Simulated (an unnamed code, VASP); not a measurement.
## Re: VASP beside the unnamed code

```
CELL_PARAMETERS angstrom
2.82110 0.00000 0.00000
-1.41055 2.44314 0.00000
0.00000 0.00000 4.30490
ATOMIC_POSITIONS crystal
Re 0.33333 0.66667 0.25000
Re 0.66667 0.33333 0.75000
```

Alike in both runs: task single point; functional PBE; k mesh 18 × 18 × 10; occupations gaussian, width 0.15 eV; no spin polarisation.

```csv
,VASP,unnamed code
version,VASP 6.6.1,unnamed code
potentials or method,"VASP PAW PBE potentials, release 64 (Re)","scalar-relativistic, plane waves, PAW"
plane-wave cutoff (eV),520,420
valence electrons in the cell,14,30
```

The unnamed code gave:

| Quantity | Value |
| --- | --- |
| gap on the k mesh at the Fermi level (eV) | none |
| pressure (GPa) | 4.2 |
| traceless stress, the component that is largest in VASP (GPa) | 15.59 |

What did VASP give for the same quantities?

gap on the k mesh at the Fermi level (eV): none; pressure (GPa): 3.7; traceless stress, the component that is largest in VASP (GPa): 15.26.

A gap of «none» marks a metal or a gap that the smearing closes. VASP's potentials hold 14 valence electrons a cell and the unnamed code's 30, so a difference there can come from the potentials and not from the codes.

Neither program's run includes spin-orbit coupling.

Cost of the runs:

|  | VASP | unnamed code |
| --- | --- | --- |
| wall time | not given | 10 s |
| run on | 1 core | 1 thread |
| processor | Intel Xeon 6975P-C (Granite Rapids) | Arm Neoverse N1 |
| launch command | `mpirun -np 1 vasp_std > vasp.out` | `dft run input.yaml --threads 1 --pin off --max-ram 2048MiB --backend cpu --events-out ev --progress --plain --runs-dir out` |

Each run was timed once on a host shared with other jobs, which can slow it. A time includes anything else that the run computed. The unnamed code was a development build.
